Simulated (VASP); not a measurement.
A run of VASP 6.6.1:

File INCAR:

```
PREC = Accurate
ENCUT = 520
EDIFF = 1E-6
ISMEAR = 0
SIGMA = 0.05
LREAL = F
LASPH = T
NELM = 150
ALGO = Normal
ISIF = 2
LWAVE = F
LCHARG = F
ISPIN = 2
MAGMOM = 0 1.58 0 0 0 0
LORBIT = 11
LMAXMIX = 4
GGA = PE
NBANDS = 34
```

Contents of KPOINTS:

```
Automatic mesh
0
Gamma
  10 10 8
```

Contents of POSCAR:

```
MgTiF4
1.0
    3.7278472363      0.0000000000      0.0000000000
    0.0000000000      3.7278472363      0.0000000000
    0.0000000000      0.0000000000      5.2138006654
Mg Ti F
1 1 4
Direct
    0.0000000000      0.0000000000      0.5000000000
    0.5000000000      0.5000000000      0.0000000000
    0.5000000000      0.0000000000      0.2623945386
    0.5000000000      0.0000000000      0.7376054614
    0.0000000000      0.5000000000      0.7376054614
    0.0000000000      0.5000000000      0.2623945386
```

Potentials or basis: VASP PAW PBE potentials, release 64 (Mg, Ti_sv, F).

The run is started by

```sh
$ cat potpaw_PBE.64/Mg/POTCAR potpaw_PBE.64/Ti_sv/POTCAR potpaw_PBE.64/F/POTCAR > POTCAR
$ mpirun -np 1 vasp_std > vasp.out
```

Hardware: 1 thread of Intel(R) Xeon(R) 6975P-C (Granite Rapids) (shared host).

How long does it take, and how much memory?

It took 3.2 min on 1 thread of Intel(R) Xeon(R) 6975P-C (Granite Rapids), with other jobs on the host, peak memory 0.47 GiB. Counts: scf iterations 17, k points 105.
